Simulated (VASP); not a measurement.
# Al12H in VASP: relaxation of the atoms with PBE

Aim: the relaxation of the atoms of Al12H with PBE.

Everything below comes from runs of VASP 6.6.1. Logs are shortened: lines on timing, memory, paths and dates and some standing lists are left out, and cuts for length are marked.

## 1. The cell of the first run

The cell holds a slab with vacuum, 13 atoms: a = 5.714 Å, b = 5.714 Å, c = 19.675 Å, α = 90.00°, β = 90.00°, γ = 90.00°.

## 2. Relaxation of the atoms, PBE

Input file INCAR:

```
SYSTEM = Al12H
ALGO     = Normal         ! electronic algorithm
DIPOL    = 0.5 0.5 0.320
EDIFF    = 1E-7           ! SCF threshold, eV
EDIFFG   = -0.025         ! ionic threshold
ENCUT    = 450            ! plane-wave cutoff, eV
GGA      = PE             ! functional
GGA_COMPAT= .FALSE.      
IBRION   = 2              ! ionic algorithm
IDIPOL   = 3            
ISIF     = 2              ! what is computed and relaxed
ISMEAR   = 0              ! smearing method
LASPH    = .TRUE.         ! aspherical terms in the spheres
LCHARG   = .FALSE.        ! write CHGCAR
LDIPOL   = .TRUE.       
LREAL    = .FALSE.        ! projectors in reciprocal space
LWAVE    = .FALSE.        ! write WAVECAR
NELM     = 120            ! most SCF steps
NELMDL   = -8           
NELMIN   = 4            
NSW      = 36             ! ionic steps
PREC     = Accurate       ! precision mode
SIGMA    = 0.1            ! smearing width, eV
```

Input file KPOINTS:

```
k-points
0
G
  5 5 1
  0 0 0
```

Input file POSCAR:

```
Al12H
1.0
    5.7135165837      0.0000000000      0.0000000000
    0.0000000000      5.7135165837      0.0000000000
    0.0000000000      0.0000000000     19.6746954375
Al H
12 1
Selective dynamics
Direct
    0.2500000000      0.2500000000      0.2033068320  F F F
    0.2500000000      0.7500000000      0.2033068320  F F F
    0.7500000000      0.2500000000      0.2033068320  F F F
    0.7500000000      0.7500000000      0.2033068320  F F F
    0.0000000000      0.0000000000      0.3092728611  F F F
    0.0000000000      0.5000000000      0.3092728611  F F F
    0.5000000000      0.0000000000      0.3092728611  F F F
    0.5000000000      0.5000000000      0.3092728611  F F F
    0.2500000000      0.2500000000      0.4154928580  F F F
    0.2500000000      0.7500000000      0.4154928580  F F F
    0.7500000000      0.2500000000      0.4154928580  F F F
    0.7500000000      0.7500000000      0.4154928580  F F F
    0.2500000000      0.5000000000      0.4486967045  F F T
```

Potentials or basis: VASP PAW PBE potentials, release 64 (Al, H).

The run is started by

```console
> cat potpaw_PBE.64/Al/POTCAR potpaw_PBE.64/H/POTCAR > POTCAR
> mpirun -np 1 vasp_std > vasp.out
```

OUTCAR:

```text
SYSTEM = Al12H
   EDIFF = 1E-7
   EDIFFG = -0.025
   ENCUT = 450
   GGA = PE
   IBRION = 2
   ISIF = 2
   ISMEAR = 0
   LASPH = .TRUE.
   LREAL = .FALSE.
   NELM = 120
   NELMDL = -8
   NELMIN = 4
   NSW = 36
   PREC = Accurate

 ion  position               nearest neighbor table
   1  0.250  0.250  0.203-   2 2.86   3 2.86   2 2.86   3 2.86   7 2.90   8 2.90   5 2.90   6 2.90

   2  0.250  0.750  0.203-   1 2.86   4 2.86   1 2.86   4 2.86   7 2.90   8 2.90   5 2.90   6 2.90

   3  0.750  0.250  0.203-   1 2.86   4 2.86   4 2.86   1 2.86   7 2.90   8 2.90   5 2.90   6 2.90
[... 4 lines left out ...]
                            11 2.91  12 2.91   9 2.91  10 2.91
   6  0.000  0.500  0.309-   5 2.86   8 2.86   5 2.86   8 2.86   1 2.90   2 2.90   3 2.90   4 2.90
                            11 2.91  12 2.91   9 2.91  10 2.91
   7  0.500  0.000  0.309-   5 2.86   8 2.86   8 2.86   5 2.86   1 2.90   2 2.90   3 2.90   4 2.90
                            11 2.91  12 2.91   9 2.91  10 2.91
   8  0.500  0.500  0.309-   6 2.86   7 2.86   7 2.86   6 2.86   1 2.90   2 2.90   3 2.90   4 2.90
                            11 2.91  12 2.91   9 2.91  10 2.91
   9  0.250  0.250  0.415-  13 1.57  11 2.86  10 2.86  10 2.86  11 2.86   6 2.91   7 2.91   8 2.91
                             5 2.91
  10  0.250  0.750  0.415-  13 1.57  12 2.86   9 2.86   9 2.86  12 2.86   6 2.91   7 2.91   8 2.91
                             5 2.91
  11  0.750  0.250  0.415-   9 2.86  12 2.86  12 2.86   9 2.86   5 2.91   6 2.91   7 2.91   8 2.91

  12  0.750  0.750  0.415-  10 2.86  11 2.86  11 2.86  10 2.86   5 2.91   6 2.91   7 2.91   8 2.91

  13  0.250  0.500  0.449-   9 1.57  10 1.57

  LATTYP: Found a simple tetragonal cell.
 ALAT       =     5.7135165837
 C/A-ratio  =     3.4435351940

  Lattice vectors:

 A1 = (   5.7135165837,   0.0000000000,   0.0000000000)
 A2 = (   0.0000000000,   5.7135165837,   0.0000000000)
 A3 = (   0.0000000000,   0.0000000000,  19.6746954375)

Analysis of symmetry for initial positions (statically):
=====================================================================
 Subroutine PRICEL returns:
 Original cell was already a primitive cell.

 Routine SETGRP: Setting up the symmetry group for a
 simple tetragonal supercell.

 Subroutine GETGRP returns: Found  4 space group operations
 (whereof  2 operations were pure point group operations)
 out of a pool of 16 trial point group operations.

The static configuration has the point symmetry C_1h.
 The point group associated with its full space group is C_2v.

Analysis of symmetry for dynamics (positions and initial velocities):
=====================================================================
 Subroutine PRICEL returns:
 Original cell was already a primitive cell.

 Routine SETGRP: Setting up the symmetry group for a
 simple tetragonal supercell.

 Subroutine GETGRP returns: Found  4 space group operations
 (whereof  2 operations were pure point group operations)
 out of a pool of 16 trial point group operations.

The dynamic configuration has the point symmetry C_1h.
 The point group associated with its full space group is C_2v.

Analysis of constrained symmetry for selective dynamics:
=====================================================================
 Subroutine PRICEL returns:
 Original cell was already a primitive cell.

 Routine SETGRP: Setting up the symmetry group for a
 simple tetragonal supercell.

 Subroutine GETGRP returns: Found  4 space group operations
 (whereof  2 operations were pure point group operations)
 out of a pool of 16 trial point group operations.

The constrained configuration has the point symmetry C_1h.
 The point group associated with its full space group is C_2v.

 Subroutine INISYM returns: Found  4 space group operations
 (whereof  2 operations are pure point group operations),
 and found     1 'primitive' translations

----------------------------------------------------------------------------------------

                                     Primitive cell

  volume of cell :     642.2661

  direct lattice vectors                    reciprocal lattice vectors
     5.713516584  0.000000000  0.000000000     0.175023558  0.000000000  0.000000000
     0.000000000  5.713516584  0.000000000     0.000000000  0.175023558  0.000000000
     0.000000000  0.000000000 19.674695437     0.000000000  0.000000000  0.050826708

  length of vectors
     5.713516584  5.713516584 19.674695437     0.175023558  0.175023558  0.050826708

  position of ions in fractional coordinates (direct lattice)
     0.250000000  0.250000000  0.203306832
     0.250000000  0.750000000  0.203306832
     0.750000000  0.250000000  0.203306832
     0.750000000  0.750000000  0.203306832
     0.000000000  0.000000000  0.309272861
     0.000000000  0.500000000  0.309272861
     0.500000000  0.000000000  0.309272861
     0.500000000  0.500000000  0.309272861
     0.250000000  0.250000000  0.415492858
     0.250000000  0.750000000  0.415492858
     0.750000000  0.250000000  0.415492858
     0.750000000  0.750000000  0.415492858
     0.250000000  0.500000000  0.448696705

  ion indices of the primitive-cell ions
   primitive index   ion index
                 1           1
                 2           2
                 3           3
                 4           4
                 5           5
                 6           6
                 7           7
                 8           8
                 9           9
                10          10
                11          11
                12          12
                13          13

----------------------------------------------------------------------------------------

 KPOINTS: k-points

Automatic generation of k-mesh.
 Grid dimensions read from file:
 generate k-points for:    5    5    1

 Generating k-lattice:

  Cartesian coordinates                     Fractional coordinates (reciprocal lattice)
     0.035004712  0.000000000  0.000000000     0.200000000  0.000000000  0.000000000
     0.000000000  0.035004712  0.000000000     0.000000000  0.200000000  0.000000000
     0.000000000  0.000000000  0.050826708     0.000000000  0.000000000  1.000000000

  Length of vectors
     0.035004712  0.035004712  0.050826708

  Shift w.r.t. Gamma in fractional coordinates (k-lattice)
     0.000000000  0.000000000  0.000000000

 Subroutine IBZKPT returns following result:
 ===========================================

 Found      9 irreducible k-points:

 Following reciprocal coordinates:
            Coordinates               Weight
  0.000000  0.000000  0.000000      1.000000
  0.200000  0.000000  0.000000      2.000000
  0.000000  0.200000  0.000000      2.000000
  0.400000  0.000000  0.000000      2.000000
  0.000000  0.400000  0.000000      2.000000
  0.200000  0.200000  0.000000      4.000000
  0.400000  0.200000  0.000000      4.000000
 -0.200000  0.400000  0.000000      4.000000
  0.400000  0.400000  0.000000      4.000000
   k-points           NKPTS =      9   k-points in BZ     NKDIM =      9   number of bands    NBANDS=     25
   number of dos      NEDOS =    301   number of ions     NIONS =     13
   total plane-waves  NPLWV = 224000
   dimension x,y,z NGX =    40 NGY =   40 NGZ =  140
   dimension x,y,z NGXF=    80 NGYF=   80 NGZF=  280
   ions per type =              12   1
   NGX,Y,Z   is equivalent  to a cutoff of  11.64, 11.64, 11.83 a.u.
   NGXF,Y,Z  is equivalent  to a cutoff of  23.28, 23.28, 23.66 a.u.
 SYSTEM =  Al12H
   PREC   = accura    normal or accurate (medium, high low for compatibility)
   ISTART =      0    job   : 0-new  1-cont  2-samecut
   ICHARG =      2    charge: 1-file 2-atom 10-const
   ISPIN  =      1    spin polarized calculation?
   LNONCOLLINEAR =      F non collinear calculations
   LSORBIT =      F    spin-orbit coupling
   LASPH  =      T    aspherical Exc in radial PAW
   ENCUT  =  450.0 eV  33.07 Ry    5.75 a.u.   9.88  9.88 34.03*2*pi/ulx,y,z
   NELM   =    120;   NELMIN=  4; NELMDL= -8     # of ELM steps
   EDIFF  = 0.1E-06   stopping-criterion for ELM
   LREAL  =      F    real-space projection
   EDIFFG = -.3E-01   stopping-criterion for IOM
   NSW    =     36    number of steps for IOM
   IBRION =      2    ionic relax: 0-MD 1-quasi-New 2-CG
   NFREE  =      1    steps in history (QN), initial steepest desc. (CG)
   ISIF   =      2    stress and relaxation
   ISYM   =      2    0-nonsym 1-usesym 2-fastsym
   POTIM  = 0.5000    time-step for ionic-motion
   TEBEG  =    0.0;   TEEND  =   0.0 temperature during run
   PSTRESS=    0.0 pullay stress
   NELECT =      37.0000    total number of electrons
   NUPDOWN=      -1.0000    fix difference up-down
   EMIN   =  10.00;   EMAX   =-10.00  energy-range for DOS
   EFERMI =   0.00;   METHOD = LEGACY
   ISMEAR =     0;   SIGMA  =   0.10  broadening in eV -4-tet -1-fermi 0-gaus
   EFERMI_NEDOS =   21; number of points for ismear=-14 and -15
   IALGO  =     38    algorithm
   IMIX   =      4    mixing-type and parameters
     AMIX     =   0.40;   BMIX     =  1.00
     AMIX_MAG =   1.60;   BMIX_MAG =  1.00
  volume/ion in A,a.u.               =      49.41       333.40
  Fermi-wavevector in a.u.,A,eV,Ry     =   0.632272  1.194820  5.439167  0.399767
  Thomas-Fermi vector in A             =   1.695531
   LORBIT       =      0    0 simple, 1 ext, 2 COOP (PROOUT), +10 PAW based schemes
   GGA     = PE    functional components
   LHFCALC =     F    Hartree Fock is set to
   AEXX    =    0.0000 exact exchange contribution
   IVDW    =     0    specifies the selected vdW correction
   LEPSILON=     F    determine dielectric tensor
   LRPA    =     F    only Hartree local field effects (RPA)
 conjugate gradient relaxation of ions
 non-spin polarized calculation
 Gauss-broadening in eV      SIGMA  =   0.10
  energy-cutoff  :      450.00
  volume of cell :      642.27
 maximum number of plane-waves:     13936
   NGX = 19   NGY = 19   NGZ = 69

 dipolmoment           0.000000      0.000000      0.028545 electrons x Angstroem

--------------------------------------- Ionic step        1  -------------------------------------------

 number of electron      37.0000002 magnetization

 Free energy of the ion-electron system (eV)
  ---------------------------------------------------
  ext. energy  EPLUGINS =         0.00000000
  ---------------------------------------------------
  free energy    TOTEN  =       -44.18582885 eV

  energy without entropy =      -44.16752930  energy(sigma->0) =      -44.17667907

------------------------ aborting loop because EDIFF is reached ----------------------------------------

 vacuum level on the upper side and lower side of the slab       (xc-potential included)        -0.090         0.036

  FORCE on cell =-STRESS in cart. coord.  units (eV):
  Direction    XX          YY          ZZ          XY          YZ          ZX
  --------------------------------------------------------------------------------------
  -------------------------------------------------------------------------------------
  Total       -8.1452824     -2.7871936      1.1931438      0.0000000      0.0000000      0.0000000
  in kB      -20.3189717     -6.9528476      2.9763798      0.0000000      0.0000000      0.0000000
  external PRESSURE =      -8.0984798 kB  Pullay stress =       0.0000000 kB
[... 128 lines left out ...]
--------------------------------------- Ionic step        4  -------------------------------------------

 number of electron      37.0000002 magnetization

 dipolmoment           0.000000      0.000000     -0.005113 electrons x Angstroem

 Free energy of the ion-electron system (eV)
  ---------------------------------------------------
  ext. energy  EPLUGINS =         0.00000000
  ---------------------------------------------------
  free energy    TOTEN  =       -44.59120840 eV

  energy without entropy =      -44.57933803  energy(sigma->0) =      -44.58527321

 E-fermi :  -0.5086     XC(G=0):  -4.2084

 val. band max:       -0.5678715943   @ k =   0.0000   0.0000   0.0000
 cond. band min:      -0.4996245624   @ k =   0.0000   0.0000   0.0000
 fundamental gap:      0.0682470319
 Fermi energy:        -0.5086204005

 k-point     1 :       0.0000    0.0000    0.0000
  band No.  band energies     occupation
      1     -10.6481      2.00000
      2      -8.7418      2.00000
      3      -6.6772      2.00000
      4      -6.2135      2.00000
      5      -6.1630      2.00000
      6      -6.0990      2.00000
[... 241 lines left out ...]
     24       0.7988      0.00000
     25       1.8917      0.00000

------------------------ aborting loop because EDIFF is reached ----------------------------------------

 vacuum level on the upper side and lower side of the slab       (xc-potential included)        -0.025        -0.002

  FORCE on cell =-STRESS in cart. coord.  units (eV):
  Direction    XX          YY          ZZ          XY          YZ          ZX
  --------------------------------------------------------------------------------------
  -------------------------------------------------------------------------------------
  Total       -7.8208170     -6.8235626     -0.7041397      0.0000000      0.0000000      0.0000000
  in kB      -19.5095704    -17.0218500     -1.7565253      0.0000000      0.0000000      0.0000000
  external PRESSURE =     -12.7626485 kB  Pullay stress =       0.0000000 kB
[... 28 lines left out ...]
  FREE ENERGIE OF THE ION-ELECTRON SYSTEM (eV)
  ---------------------------------------------------
  free  energy   TOTEN  =       -44.5912083970 eV

  energy  without entropy=      -44.5793380258  energy(sigma->0) =      -44.58527321

 reached required accuracy - stopping structural energy minimisation

 vacuum level on the upper side and lower side of the slab         3.879         3.905
```

Wall time 15 min (1 thread of Intel Xeon (Emerald Rapids), shared host); peak memory 0.58 GiB.

Results:

```yaml
Free_energy: -44.5912 eV
Energy_gained_by_relaxing: 31.2 meV/atom
Ionic_steps: 4
Band_gap_on_the_k_mesh: zero (an odd number of electrons rules out a gap without spin polarisation)
```

The path:
```
step  energy change (eV)  largest force on free atoms (eV/Å)  pressure (GPa)
   1              0.0000                              1.8459           -0.81
   2             -0.1501                              1.5140           -0.92
   3             -0.3953                              0.3015           -1.21
   4             -0.4054                              0.0040           -1.28
```

Final structure:
```xyz
13
Lattice="5.7135 0.0000 0.0000 0.0000 5.7135 0.0000 0.0000 0.0000 19.6747" Properties=species:S:1:pos:R:3 pbc="T T T"
Al    1.4284    1.4284    4.0000
Al    1.4284    4.2851    4.0000
Al    4.2851    1.4284    4.0000
Al    4.2851    4.2851    4.0000
Al    0.0000    0.0000    6.0848
Al    0.0000    2.8568    6.0848
Al    2.8568    0.0000    6.0848
Al    2.8568    2.8568    6.0848
Al    1.4284    1.4284    8.1747
Al    1.4284    4.2851    8.1747
Al    4.2851    1.4284    8.1747
Al    4.2851    4.2851    8.1747
H     1.4284    2.8568    9.2506
```

The gap in the log of VASP goes by the Fermi energy; the results here count the filled bands.